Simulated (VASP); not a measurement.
# Ni (Fm-3m) in VASP: single point with PBE

Aim: the single point of Ni with PBE.

All numbers are computed with VASP 6.6.1; they aren't measurements. Logs are shortened: lines on timing, memory, paths and dates and some standing lists are left out, and cuts for length are marked.

**1. The cell of the first run**

It takes space group Fm-3m (No. 225, cubic). Conventional cell: a = 3.519 Å, b = 3.519 Å, c = 3.519 Å, α = 90.00°, β = 90.00°, γ = 90.00°. Within 3.3 Å of Ni (site symmetry m-3m) lie 12 Ni at 2.49 Å.

**2. Single point, PBE, collinear spin, ferromagnetic start**

The input, INCAR:

```
  ALGO = Normal
  EDIFF = 1E-7
  ENCUT = 520
  GGA = PE
  ISIF = 2
  ISMEAR = -1
  ISPIN = 2
  LASPH = True
  LCHARG = False
  LMAXMIX = 4
  LORBIT = 11
  LREAL = False
  LWAVE = False
  MAGMOM = 1 1
  NBANDS = 21
  NELM = 150
  PREC = Accurate
  SIGMA = 0.05
```

The input, KPOINTS:

```
k-points
0
Gamma
  15 10 15
```

The input, POSCAR:

```
Ni
1.0
   -1.7593077821      1.7593077821      0.0000000000
    0.0000000000      0.0000000000      3.5186155641
    1.7593077821      1.7593077821      0.0000000000
Ni
2
Direct
    0.0000000000      0.0000000000      0.0000000000
    0.5000000000      0.5000000000      0.5000000000
```

Potentials or basis: VASP PAW PBE potentials, release 64 (Ni).

On the command line:

```
$ cat potpaw_PBE.64/Ni/POTCAR > POTCAR
$ mpirun -np 1 vasp_std > vasp.out
```

OUTCAR:

```text
EDIFF = 1E-7
   ENCUT = 520
   GGA = PE
   ISIF = 2
   ISMEAR = -1
   ISPIN = 2
   LASPH = True
   LORBIT = 11
   LREAL = False
   NELM = 150
   PREC = Accurate

 ion  position               nearest neighbor table
   1  0.000  0.000  0.000-   2 2.49   2 2.49   2 2.49   2 2.49   2 2.49   2 2.49   2 2.49   2 2.49

   2  0.500  0.500  0.500-   1 2.49   1 2.49   1 2.49   1 2.49   1 2.49   1 2.49   1 2.49   1 2.49

  LATTYP: Found a simple tetragonal cell.
 ALAT       =     2.4880369258
 C/A-ratio  =     1.4142135623

  Lattice vectors:

 A1 = (   1.7593077821,  -1.7593077821,   0.0000000000)
 A2 = (   1.7593077821,   1.7593077821,   0.0000000000)
 A3 = (   0.0000000000,   0.0000000000,   3.5186155641)

Analysis of symmetry for initial positions (statically):
=====================================================================
 Subroutine PRICEL returns following result:

  LATTYP: Found a face centered cubic cell.
 ALAT       =     3.5186155642

  Lattice vectors:

 A1 = (   1.7593077821,   0.0000000000,   1.7593077821)
 A2 = (   1.7593077821,   1.7593077821,   0.0000000000)
 A3 = (   0.0000000000,   1.7593077821,   1.7593077820)

   2 primitive cells build up your supercell.

 Routine SETGRP: Setting up the symmetry group for a
 simple tetragonal supercell.

 Subroutine GETGRP returns: Found 16 space group operations
 (whereof 16 operations were pure point group operations)
 out of a pool of 16 trial point group operations.

The static configuration has the point symmetry D_4h.

Analysis of symmetry for dynamics (positions and initial velocities):
=====================================================================
 Subroutine PRICEL returns following result:

  LATTYP: Found a face centered cubic cell.
 ALAT       =     3.5186155642

  Lattice vectors:

 A1 = (   1.7593077821,   0.0000000000,   1.7593077821)
 A2 = (   1.7593077821,   1.7593077821,   0.0000000000)
 A3 = (   0.0000000000,   1.7593077821,   1.7593077820)

   2 primitive cells build up your supercell.

 Routine SETGRP: Setting up the symmetry group for a
 simple tetragonal supercell.

 Subroutine GETGRP returns: Found 16 space group operations
 (whereof 16 operations were pure point group operations)
 out of a pool of 16 trial point group operations.

The dynamic configuration has the point symmetry D_4h.

Analysis of structural, dynamic, and magnetic symmetry:
=====================================================================
 Subroutine PRICEL returns following result:

  LATTYP: Found a face centered cubic cell.
 ALAT       =     3.5186155642

  Lattice vectors:

 A1 = (   1.7593077821,   0.0000000000,   1.7593077821)
 A2 = (   1.7593077821,   1.7593077821,   0.0000000000)
 A3 = (   0.0000000000,   1.7593077821,   1.7593077820)

   2 primitive cells build up your supercell.

 Routine SETGRP: Setting up the symmetry group for a
 simple tetragonal supercell.

 Subroutine GETGRP returns: Found 16 space group operations
 (whereof 16 operations were pure point group operations)
 out of a pool of 16 trial point group operations.

The overall configuration has the point symmetry D_4h.

 Subroutine INISYM returns: Found 16 space group operations
 (whereof 16 operations are pure point group operations),
 and found     2 'primitive' translations

----------------------------------------------------------------------------------------

                                     Primitive cell

  volume of cell :      10.8907

  direct lattice vectors                    reciprocal lattice vectors
     1.759307782  0.000000000  1.759307782     0.284202688 -0.284202688  0.284202688
     1.759307782  1.759307782  0.000000000     0.284202688  0.284202688 -0.284202688
     0.000000000  1.759307782  1.759307782    -0.284202688  0.284202688  0.284202688

  length of vectors
     2.488036926  2.488036926  2.488036926     0.492253495  0.492253495  0.492253495

  position of ions in fractional coordinates (direct lattice)
     0.000000000  0.000000000  0.000000000

  ion indices of the primitive-cell ions
   primitive index   ion index
                 1           1

----------------------------------------------------------------------------------------

 KPOINTS: k-points

Automatic generation of k-mesh.
 Grid dimensions read from file:
 generate k-points for:   15   10   15

 Generating k-lattice:

  Cartesian coordinates                     Fractional coordinates (reciprocal lattice)
    -0.018946846  0.018946846  0.000000000     0.066666667  0.000000000  0.000000000
     0.000000000  0.000000000  0.028420269     0.000000000  0.100000000  0.000000000
     0.018946846  0.018946846  0.000000000     0.000000000  0.000000000  0.066666667

  Length of vectors
     0.026794886  0.028420269  0.026794886

  Shift w.r.t. Gamma in fractional coordinates (k-lattice)
     0.000000000  0.000000000  0.000000000

 Subroutine IBZKPT returns following result:
 ===========================================

 Found    216 irreducible k-points:

 Following reciprocal coordinates:
            Coordinates               Weight
  0.000000  0.000000  0.000000      1.000000
  0.066667  0.000000  0.000000      4.000000
  0.133333  0.000000  0.000000      4.000000
  0.200000  0.000000  0.000000      4.000000
  0.266667  0.000000  0.000000      4.000000
  0.333333  0.000000  0.000000      4.000000
[... 16 lines left out ...]
  0.400000  0.200000  0.000000      8.000000
  0.466667  0.200000  0.000000      8.000000
 [... further k-points ...]
   k-points           NKPTS =    216   k-points in BZ     NKDIM =    216   number of bands    NBANDS=     21
   number of dos      NEDOS =    301   number of ions     NIONS =      2
   total plane-waves  NPLWV =  11200
   dimension x,y,z NGX =    20 NGY =   28 NGZ =   20
   dimension x,y,z NGXF=    40 NGYF=   56 NGZF=   40
   ions per type =               2
   NGX,Y,Z   is equivalent  to a cutoff of  13.36, 13.23, 13.36 a.u.
   NGXF,Y,Z  is equivalent  to a cutoff of  26.73, 26.46, 26.73 a.u.
 SYSTEM =  unknown system
   PREC   = accura    normal or accurate (medium, high low for compatibility)
   ISTART =      0    job   : 0-new  1-cont  2-samecut
   ICHARG =      2    charge: 1-file 2-atom 10-const
   ISPIN  =      2    spin polarized calculation?
   LNONCOLLINEAR =      F non collinear calculations
   LSORBIT =      F    spin-orbit coupling
   LASPH  =      T    aspherical Exc in radial PAW
   ENCUT  =  520.0 eV  38.22 Ry    6.18 a.u.   4.63  6.54  4.63*2*pi/ulx,y,z
   NELM   =    150;   NELMIN=  2; NELMDL= -5     # of ELM steps
   EDIFF  = 0.1E-06   stopping-criterion for ELM
   LREAL  =      F    real-space projection
   EDIFFG = 0.1E-05   stopping-criterion for IOM
   NSW    =      0    number of steps for IOM
   IBRION =     -1    ionic relax: 0-MD 1-quasi-New 2-CG
   NFREE  =      0    steps in history (QN), initial steepest desc. (CG)
   ISIF   =      2    stress and relaxation
   ISYM   =      2    0-nonsym 1-usesym 2-fastsym
   POTIM  = 0.5000    time-step for ionic-motion
   TEBEG  =    0.0;   TEEND  =   0.0 temperature during run
   PSTRESS=    0.0 pullay stress
   NELECT =      20.0000    total number of electrons
   NUPDOWN=      -1.0000    fix difference up-down
   EMIN   =  10.00;   EMAX   =-10.00  energy-range for DOS
   EFERMI =   0.00;   METHOD = LEGACY
   ISMEAR =    -1;   SIGMA  =   0.05  broadening in eV -4-tet -1-fermi 0-gaus
   EFERMI_NEDOS =   21; number of points for ismear=-14 and -15
   IALGO  =     38    algorithm
   IMIX   =      4    mixing-type and parameters
     AMIX     =   0.40;   BMIX     =  1.00
     AMIX_MAG =   1.60;   BMIX_MAG =  1.00
  volume/ion in A,a.u.               =      10.89        73.49
  Fermi-wavevector in a.u.,A,eV,Ry     =   1.591194  3.006920 34.448549  2.531897
  Thomas-Fermi vector in A             =   2.689772
   LORBIT       =     11    0 simple, 1 ext, 2 COOP (PROOUT), +10 PAW based schemes
   GGA     = PE    functional components
   LHFCALC =     F    Hartree Fock is set to
   AEXX    =    0.0000 exact exchange contribution
   IVDW    =     0    specifies the selected vdW correction
   LEPSILON=     F    determine dielectric tensor
   LRPA    =     F    only Hartree local field effects (RPA)
 spin polarized calculation
  energy-cutoff  :      520.00
  volume of cell :       21.78
 maximum number of plane-waves:       606
 NGX is ok and might be reduce to    20

 number of electron      19.9999988 magnetization       1.2740121

 Free energy of the ion-electron system (eV)
  ---------------------------------------------------
  ext. energy  EPLUGINS =         0.00000000
  ---------------------------------------------------
  free energy    TOTEN  =       -10.95636193 eV

  energy without entropy =      -10.92875677  energy(sigma->0) =      -10.94255935

 E-fermi :   9.3609     XC(G=0): -13.2500

 val. band max:        9.3608736570   @ k =   0.4000   0.1000   0.1333
 cond. band min:       9.3640683714   @ k =   0.1333   0.4000   0.0000
 fundamental gap:      0.0031947144
 Fermi energy:         9.3609267050

 spin component 1

 k-point     1 :       0.0000    0.0000    0.0000
  band No.  band energies     occupation
      1       0.3579      1.00000
      2       4.7166      1.00000
      3       5.1640      1.00000
      4       6.9211      1.00000
      5       6.9229      1.00000
      6       6.9229      1.00000
[... 550 lines left out ...]
      5       6.8389      1.00000
      6       6.9418      1.00000
[... 13 lines left out ...]
     20      33.6081      0.00000
     21      39.5272      0.00000

 [... further k-points ...]

 spin component 2

 k-point     1 :       0.0000    0.0000    0.0000
  band No.  band energies     occupation
      1       0.3252      1.00000
      2       5.0674      1.00000
      3       5.7916      1.00000
      4       7.6861      1.00000
      5       7.6861      1.00000
      6       7.6877      1.00000
[... 550 lines left out ...]
      5       7.4701      1.00000
      6       7.4931      1.00000
[... 13 lines left out ...]
     20      33.6918      0.00000
     21      39.5835      0.00000

 [... further k-points ...]

------------------------ aborting loop because EDIFF is reached ----------------------------------------

  FORCE on cell =-STRESS in cart. coord.  units (eV):
  Direction    XX          YY          ZZ          XY          YZ          ZX
  --------------------------------------------------------------------------------------
  -------------------------------------------------------------------------------------
  Total        0.0067747      0.0067747     -0.0052758      0.0000000      0.0000000     -0.0000000
  in kB        0.4983295      0.4983295     -0.3880747      0.0000000      0.0000000     -0.0000000
  external PRESSURE =       0.2028614 kB  Pullay stress =       0.0000000 kB

 VOLUME and BASIS-vectors are now :
 -----------------------------------------------------------------------------
  energy-cutoff  :      520.00
  volume of cell :       21.78
      direct lattice vectors                 reciprocal lattice vectors
    -1.759307782  1.759307782  0.000000000    -0.284202688  0.284202688  0.000000000
     0.000000000  0.000000000  3.518615564     0.000000000  0.000000000  0.284202688
     1.759307782  1.759307782  0.000000000     0.284202688  0.284202688  0.000000000

 POSITION                                       TOTAL-FORCE (eV/Angst)
 -----------------------------------------------------------------------------------
      0.00000      0.00000      0.00000        -0.000000     -0.000000      0.000000
      0.00000      1.75931      1.75931         0.000000      0.000000     -0.000000
 -----------------------------------------------------------------------------------
    total drift:                                0.000000     -0.000000      0.000000

  FREE ENERGIE OF THE ION-ELECTRON SYSTEM (eV)
  ---------------------------------------------------
  free  energy   TOTEN  =       -10.9563619318 eV

  energy  without entropy=      -10.9287567712  energy(sigma->0) =      -10.94255935

 total charge

# of ion       s       p       d       tot
------------------------------------------
    1        0.497   0.497   8.313   9.308
    2        0.497   0.497   8.313   9.308
--------------------------------------------------
tot          0.995   0.995  16.626  18.616

 magnetization (x)

# of ion       s       p       d       tot
------------------------------------------
    1       -0.006  -0.024   0.679   0.649
    2       -0.006  -0.024   0.679   0.649
--------------------------------------------------
tot         -0.012  -0.049   1.359   1.297
```

It took 75 s on 1 thread of Intel Xeon 6975P-C (Granite Rapids), shared host; peak memory 0.24 GiB.

What came out:

```
Free energy                                           : -10.9564 eV
Pressure                                              : 0.0 GPa
Net moment                                            : 1.27 μB per cell
Site moments                                          : Ni +0.65 μB
Valence electrons inside the program's atomic spheres : Ni 9.31
```

Stress tensor (GPa, compression positive):
```
 0.05  0.00  0.00
 0.00  0.05  0.00
 0.00  0.00 -0.04
```

Levels at points of the mesh, in eV from the Fermi level:
Spin up:
| k point | band 9 | band 10 | band 11 | band 12 | band 13 | band 14 |
| --- | --- | --- | --- | --- | --- | --- |
| (0.00, 0.00, 0.00) | -0.56 | -0.48 | -0.48 | 2.45 | 9.21 | 14.81 |
| (0.00, 0.50, 0.00) | -1.60 | -1.60 | -0.92 | -0.92 | 19.25 | 19.25 |
Spin down:
```
           k point  band 6  band 7  band 8  band 9  band 10  band 11  band 12  band 13  band 14  band 15
(0.00, 0.00, 0.00)   -1.67   -0.67   -0.67    0.06     0.39     0.39     2.41     9.46    14.83    14.83
(0.00, 0.50, 0.00)   -1.36   -0.80   -0.80   -0.80    -0.80    -0.31    -0.31    19.33    19.33    19.33
```
